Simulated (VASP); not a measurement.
# In2Te2S (P1) in VASP: single point with r2SCAN

Aim: the single point of In2Te2S with r2SCAN.

All numbers are computed with VASP 6.6.1; they aren't measurements. Logs are shortened: lines on timing, memory, paths and dates and some standing lists are left out, and cuts for length are marked.

**1. The cell of the first run**

The typed cell holds 5 atoms: a = 4.135 Å, b = 4.155 Å, c = 9.906 Å, α = 78.35°, β = 101.93°, γ = 120.43°.

**2. Single point, r2SCAN**

POSCAR reads:

```
In2Te2S
1.0
    4.1353931200     -0.0212616700      0.0067977000
   -2.0861093100      3.5929848100     -0.0179154300
   -2.0579606000      1.1656028300      9.6196033300
In Te S
2 2 1
Direct
    0.1261560000      0.9072990000      0.3216300000
    0.8789630000      0.1086780000      0.6769740000
    0.7084490000      0.2747190000      0.1579050000
    0.2949660000      0.6836720000      0.8357320000
    0.5061010000      0.4925250000      0.5039830000
```

INCAR.step1 reads:

```
SYSTEM = In2Te2S
ALGO = Normal ; EDIFF = 1E-5
ENCUT = 550 ; GGA = PE
GGA_COMPAT = .False. ; ISMEAR = 1
LASPH = .True. ; LCHARG = .False.
LREAL = .False. ; LWAVE = .True.
NBANDS = 30 ; NELM = 120
PREC = Accurate ; SIGMA = 0.029
```

INCAR.step2 reads:

```
SYSTEM = In2Te2S
ALGO = Normal ; EDIFF = 1E-6
ENCUT = 550 ; GGA_COMPAT = .False.
ISIF = 2 ; ISMEAR = 1
ISTART = 1 ; LASPH = .True.
LCHARG = .False. ; LMIXTAU = .True.
LREAL = .False. ; LWAVE = .False.
METAGGA = R2SCAN ; NBANDS = 30
NELM = 120 ; PREC = Accurate
SIGMA = 0.029
```

KPOINTS reads:

```
Automatic mesh
0
Gamma
  5 5 2
  0 0.5 0.5
```

Potentials or basis: VASP PAW PBE potentials, release 64 (In_d, Te, S).

Run with:

```sh
cat potpaw_PBE.64/In_d/POTCAR potpaw_PBE.64/Te/POTCAR potpaw_PBE.64/S/POTCAR > POTCAR
cp INCAR.step1 INCAR
mpirun -np 1 vasp_std > vasp.out
cp INCAR.step2 INCAR
mpirun -np 1 vasp_std > vasp.out
```

OUTCAR:

```text
SYSTEM = In2Te2S
   EDIFF = 1E-6
   ENCUT = 550
   ISIF = 2
   ISMEAR = 1
   ISTART = 1
   LASPH = .True.
   LREAL = .False.
   METAGGA = R2SCAN
   NELM = 120
   PREC = Accurate

 ion  position               nearest neighbor table
   1  0.126  0.907  0.322-   3 2.77   5 2.89   3 2.91   3 2.91   5 3.00   5 3.00
   2  0.879  0.109  0.677-   4 2.72   4 2.75   5 2.86   5 2.92   5 2.96   4 3.06
   3  0.708  0.275  0.158-   1 2.77   1 2.91   1 2.91
   4  0.295  0.684  0.836-   2 2.72   2 2.75   2 3.06
   5  0.506  0.493  0.504-   2 2.86   1 2.89   2 2.92   2 2.96   1 3.00   1 3.00

  LATTYP: Found a triclinic cell.
 ALAT       =     4.1354533638
 B/A-ratio  =     0.9957493330
 C/A-ratio  =     2.3954058155
 COS(alpha) =     0.0039488809
 COS(beta)  =     0.2067527365
 COS(gamma) =     0.4931845581

  Lattice vectors:

 A1 = (  -4.1353931200,   0.0212616700,  -0.0067977000)
 A2 = (  -2.0492838100,  -3.5717231400,   0.0111177300)
 A3 = (  -2.0579606000,   1.1656028300,   9.6196033300)

Analysis of symmetry for initial positions (statically):
=====================================================================
 Subroutine PRICEL returns:
 Original cell was already a primitive cell.

 Routine SETGRP: Setting up the symmetry group for a
 triclinic supercell.

 Subroutine GETGRP returns: Found  1 space group operations
 (whereof  1 operations were pure point group operations)
 out of a pool of  2 trial point group operations.

The static configuration has the point symmetry C_1 .

Analysis of symmetry for dynamics (positions and initial velocities):
=====================================================================
 Subroutine PRICEL returns:
 Original cell was already a primitive cell.

 Routine SETGRP: Setting up the symmetry group for a
 triclinic supercell.

 Subroutine GETGRP returns: Found  1 space group operations
 (whereof  1 operations were pure point group operations)
 out of a pool of  2 trial point group operations.

The dynamic configuration has the point symmetry C_1 .

 Subroutine INISYM returns: Found  1 space group operations
 (whereof  1 operations are pure point group operations),
 and found     1 'primitive' translations

----------------------------------------------------------------------------------------

                                     Primitive cell

  volume of cell :     142.6246

  direct lattice vectors                    reciprocal lattice vectors
     4.135393120 -0.021261670  0.006797700     0.242482515  0.140960352  0.034795164
    -2.086109310  3.592984810 -0.017915430     0.001489591  0.279018008 -0.033489807
    -2.057960600  1.165602830  9.619603330    -0.000168576  0.000420030  0.103867431

  length of vectors
     4.135453364  4.154721755  9.906089037     0.282627484  0.281024616  0.103868417

  position of ions in fractional coordinates (direct lattice)
     0.126156000  0.907299000  0.321630000
     0.878963000  0.108678000  0.676974000
     0.708449000  0.274719000  0.157905000
     0.294966000  0.683672000  0.835732000
     0.506101000  0.492525000  0.503983000

  ion indices of the primitive-cell ions
   primitive index   ion index
                 1           1
                 2           2
                 3           3
                 4           4
                 5           5

----------------------------------------------------------------------------------------

 KPOINTS: Automatic mesh

Automatic generation of k-mesh.
 Grid dimensions read from file:
 generate k-points for:    5    5    2

 Generating k-lattice:

  Cartesian coordinates                     Fractional coordinates (reciprocal lattice)
     0.048496503  0.028192070  0.006959033     0.200000000 -0.000000000  0.000000000
     0.000297918  0.055803602 -0.006697961     0.000000000  0.200000000  0.000000000
    -0.000084288  0.000210015  0.051933716     0.000000000  0.000000000  0.500000000

  Length of vectors
     0.056525497  0.056204923  0.051934209

  Shift w.r.t. Gamma in fractional coordinates (k-lattice)
     0.000000000  0.500000000  0.500000000

 Subroutine IBZKPT returns following result:
 ===========================================

 Found     25 irreducible k-points:

 Following reciprocal coordinates:
            Coordinates               Weight
 -0.000000  0.100000  0.250000      2.000000
  0.200000  0.100000  0.250000      2.000000
  0.400000  0.100000  0.250000      2.000000
 -0.400000  0.100000  0.250000      2.000000
 -0.200000  0.100000  0.250000      2.000000
 -0.000000  0.300000  0.250000      2.000000
[... 16 lines left out ...]
  0.400000 -0.100000  0.250000      2.000000
 -0.400000 -0.100000  0.250000      2.000000
   k-points           NKPTS =     25   k-points in BZ     NKDIM =     25   number of bands    NBANDS=     30
   number of dos      NEDOS =    301   number of ions     NIONS =      5
   total plane-waves  NPLWV =  81920
   dimension x,y,z NGX =    32 NGY =   32 NGZ =   80
   dimension x,y,z NGXF=    64 NGYF=   64 NGZF=  160
   ions per type =               2   2   1
   NGX,Y,Z   is equivalent  to a cutoff of  12.86, 12.80, 13.43 a.u.
   NGXF,Y,Z  is equivalent  to a cutoff of  25.73, 25.61, 26.85 a.u.
 SYSTEM =  In2Te2S
   PREC   = accura    normal or accurate (medium, high low for compatibility)
   ISTART =      1    job   : 0-new  1-cont  2-samecut
   ICHARG =      0    charge: 1-file 2-atom 10-const
   ISPIN  =      1    spin polarized calculation?
   LNONCOLLINEAR =      F non collinear calculations
   LSORBIT =      F    spin-orbit coupling
   LASPH  =      T    aspherical Exc in radial PAW
   ENCUT  =  550.0 eV  40.42 Ry    6.36 a.u.   7.91  7.94 18.94*2*pi/ulx,y,z
   NELM   =    120;   NELMIN=  2; NELMDL=  0     # of ELM steps
   EDIFF  = 0.1E-05   stopping-criterion for ELM
   LREAL  =      F    real-space projection
   EDIFFG = 0.1E-04   stopping-criterion for IOM
   NSW    =      0    number of steps for IOM
   IBRION =     -1    ionic relax: 0-MD 1-quasi-New 2-CG
   NFREE  =      0    steps in history (QN), initial steepest desc. (CG)
   ISIF   =      2    stress and relaxation
   ISYM   =      2    0-nonsym 1-usesym 2-fastsym
   POTIM  = 0.5000    time-step for ionic-motion
   TEBEG  =    0.0;   TEEND  =   0.0 temperature during run
   PSTRESS=    0.0 pullay stress
   NELECT =      44.0000    total number of electrons
   NUPDOWN=      -1.0000    fix difference up-down
   EMIN   =  10.00;   EMAX   =-10.00  energy-range for DOS
   EFERMI =   0.00;   METHOD = LEGACY
   ISMEAR =     1;   SIGMA  =   0.03  broadening in eV -4-tet -1-fermi 0-gaus
   EFERMI_NEDOS =   21; number of points for ismear=-14 and -15
   IALGO  =     38    algorithm
   IMIX   =      4    mixing-type and parameters
     AMIX     =   0.40;   BMIX     =  1.00
     AMIX_MAG =   1.60;   BMIX_MAG =  1.00
  volume/ion in A,a.u.               =      28.52       192.50
  Fermi-wavevector in a.u.,A,eV,Ry     =   1.106185  2.090386 16.648690  1.223644
  Thomas-Fermi vector in A             =   2.242682
   LORBIT       =      0    0 simple, 1 ext, 2 COOP (PROOUT), +10 PAW based schemes
   METAGGA = R2SCAN    functional components
   LHFCALC =     F    Hartree Fock is set to
   AEXX    =    0.0000 exact exchange contribution
   IVDW    =     0    specifies the selected vdW correction
   LEPSILON=     F    determine dielectric tensor
   LRPA    =     F    only Hartree local field effects (RPA)
 non-spin polarized calculation
 Methfessel and Paxton  Order N= 1 SIGMA  =   0.03
  energy-cutoff  :      550.00
  volume of cell :      142.62
 maximum number of plane-waves:      4199
   NGX = 15   NGY = 15   NGZ = 37

 number of electron      44.0000006 magnetization

 Free energy of the ion-electron system (eV)
  ---------------------------------------------------
  ext. energy  EPLUGINS =         0.00000000
  ---------------------------------------------------
  free energy    TOTEN  =      -105.86831091 eV

  energy without entropy =     -105.86857113  energy(sigma->0) =     -105.86839765

 E-fermi :   5.5445     XC(G=0):  -9.9165

 val. band max:        5.5247745334   @ k =  -0.0000   0.1000   0.2500
 cond. band min:       5.5643939489   @ k =  -0.0000   0.5000   0.2500
 fundamental gap:      0.0396194156
 Fermi energy:         5.5445290640

 k-point     1 :      -0.0000    0.1000    0.2500
  band No.  band energies     occupation
      1      -9.7170      2.00000
      2      -9.6459      2.00000
      3      -9.6338      2.00000
      4      -9.6122      2.00000
      5      -9.6042      2.00000
      6      -9.5759      2.00000
[... 22 lines left out ...]
     29      11.3480      0.00000
     30      11.4931      0.00000

 k-point     2 :       0.2000    0.1000    0.2500
  band No.  band energies     occupation
      1      -9.8206      2.00000
      2      -9.7144      2.00000
      3      -9.6374      2.00000
      4      -9.5978      2.00000
      5      -9.5917      2.00000
      6      -9.5656      2.00000
[... 22 lines left out ...]
     29      11.4013      0.00000
     30      12.0201      0.00000

 k-point     3 :       0.4000    0.1000    0.2500
  band No.  band energies     occupation
      1      -9.8991      2.00000
      2      -9.7688      2.00000
      3      -9.6578      2.00000
      4      -9.5965      2.00000
      5      -9.5895      2.00000
      6      -9.5557      2.00000
[... 22 lines left out ...]
     29      11.2789      0.00000
     30      12.3242      0.00000

 k-point     4 :      -0.4000    0.1000    0.2500
  band No.  band energies     occupation
      1      -9.8501      2.00000
      2      -9.7467      2.00000
      3      -9.6671      2.00000
      4      -9.5958      2.00000
      5      -9.5905      2.00000
      6      -9.5686      2.00000
[... 616 lines left out ...]
     29      11.2565      0.00000
     30      11.5404      0.00000

 k-point    23 :       0.4000   -0.1000    0.2500
  band No.  band energies     occupation
      1      -9.8498      2.00000
      2      -9.7471      2.00000
      3      -9.6673      2.00000
      4      -9.5958      2.00000
      5      -9.5905      2.00000
      6      -9.5686      2.00000
[... 22 lines left out ...]
     29      11.3670      0.00000
     30      12.0517      0.00000

 k-point    24 :      -0.4000   -0.1000    0.2500
  band No.  band energies     occupation
      1      -9.8984      2.00000
      2      -9.7695      2.00000
      3      -9.6579      2.00000
      4      -9.5964      2.00000
      5      -9.5895      2.00000
      6      -9.5556      2.00000
[... 22 lines left out ...]
     29      11.3769      0.00000
     30      12.0664      0.00000

 [... further k-points ...]

------------------------ aborting loop because EDIFF is reached ----------------------------------------

  FORCE on cell =-STRESS in cart. coord.  units (eV):
  Direction    XX          YY          ZZ          XY          YZ          ZX
  --------------------------------------------------------------------------------------
  -------------------------------------------------------------------------------------
  Total        0.5842445      0.4364582      0.8280849      1.2566486      0.4666170     -1.4229093
  in kB        6.5631262      4.9029647      9.3023146     14.1165972      5.2417550    -15.9842906
  external PRESSURE =       6.9228018 kB  Pullay stress =       0.0000000 kB

 VOLUME and BASIS-vectors are now :
 -----------------------------------------------------------------------------
  energy-cutoff  :      550.00
  volume of cell :      142.62
      direct lattice vectors                 reciprocal lattice vectors
     4.135393120 -0.021261670  0.006797700     0.242482515  0.140960352  0.034795164
    -2.086109310  3.592984810 -0.017915430     0.001489591  0.279018008 -0.033489807
    -2.057960600  1.165602830  9.619603330    -0.000168576  0.000420030  0.103867431

 POSITION                                       TOTAL-FORCE (eV/Angst)
 -----------------------------------------------------------------------------------
     -2.03292      3.63212      3.07856        -0.467312     -0.198708     -0.140823
      2.01496      1.16087      6.51625         0.565040     -0.453194     -0.288981
      2.03166      1.15605      1.51888         0.475323      0.198069      0.317860
     -1.92632      3.42428      8.02917        -0.645973      0.554445      0.319311
      0.02829      2.34632      4.84273         0.072921     -0.100611     -0.207367
 -----------------------------------------------------------------------------------
    total drift:                               -0.000064     -0.000449      0.000926

  FREE ENERGIE OF THE ION-ELECTRON SYSTEM (eV)
  ---------------------------------------------------
  free  energy   TOTEN  =      -105.8683109143 eV

  energy  without entropy=     -105.8685711321  energy(sigma->0) =     -105.86839765
```

Wall time 5.7 min (1 thread of Intel Xeon (Emerald Rapids), shared host); peak memory 0.36 GiB.

Results:

```
Free energy            : -105.8683 eV
Pressure               : 0.7 GPa
Largest force          : 0.909 eV/Å
Band gap on the k mesh : 0.04 eV (least direct gap 0.72 eV)
```

Forces on the atoms (eV/Å):
```
In  -0.467 -0.199 -0.141
In   0.565 -0.453 -0.289
Te   0.475  0.198  0.318
Te  -0.646  0.554  0.319
S    0.073 -0.101 -0.207
```

Caveat: semilocal functionals underestimate gaps, and a narrow one can read as zero; the PAW data sets were made with another functional, which shifts forces and pressure a little; spin-orbit coupling is left out, which moves the levels of the heavy elements; a shifted mesh leaves out Γ, where band edges can lie. A k mesh can miss the band edges.
